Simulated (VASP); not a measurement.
BIr, 18 atoms in the cell. It takes space group P-6m2 (No. 187, hexagonal). Conventional cell: a = 3.042 Å, b = 3.042 Å, c = 2.703 Å, α = 90.00°, β = 90.00°, γ = 120.00°. B (site symmetry -6m2) has 6 Ir at 2.22 Å and 2 B at 2.70 Å within 2.9 Å. Within 2.9 Å of Ir (site symmetry -6m2) lie 6 B at 2.22 Å and 2 Ir at 2.70 Å. 

| Quantity | Value |
| --- | --- |
| Program | VASP 6.6.1 |
| Task | single point |
| Functional | PBEsol |
| Potentials or basis | VASP PAW PBE potentials, release 64 (B, Ir) |
| Cutoff | 500 eV |
| k mesh | 3 × 3 × 3 |
| Occupations | gaussian, width 0.1 eV |
| Spin | no spin polarisation |
| Dipole correction | no |
| Further INCAR settings | ALGO = Normal; EDIFF = 1e-06; NBANDS = 69; ISYM = 0 |

Potentials or basis: VASP PAW PBE potentials, release 64 (B, Ir).

Command:

```console
$ cat potpaw_PBE.64/B/POTCAR potpaw_PBE.64/Ir/POTCAR > POTCAR
$ mpirun -np 1 vasp_std > vasp.out
```

Hardware: 1 thread of Intel(R) Xeon(R) Processor (Emerald Rapids), on a shared host.

Question: Estimate the wall time of this run.

Answer: Run time: 3.5 min on 1 thread of Intel(R) Xeon(R) Processor (Emerald Rapids), on a shared host, peak memory 0.37 GiB. Counts: scf iterations 14, k points 14.
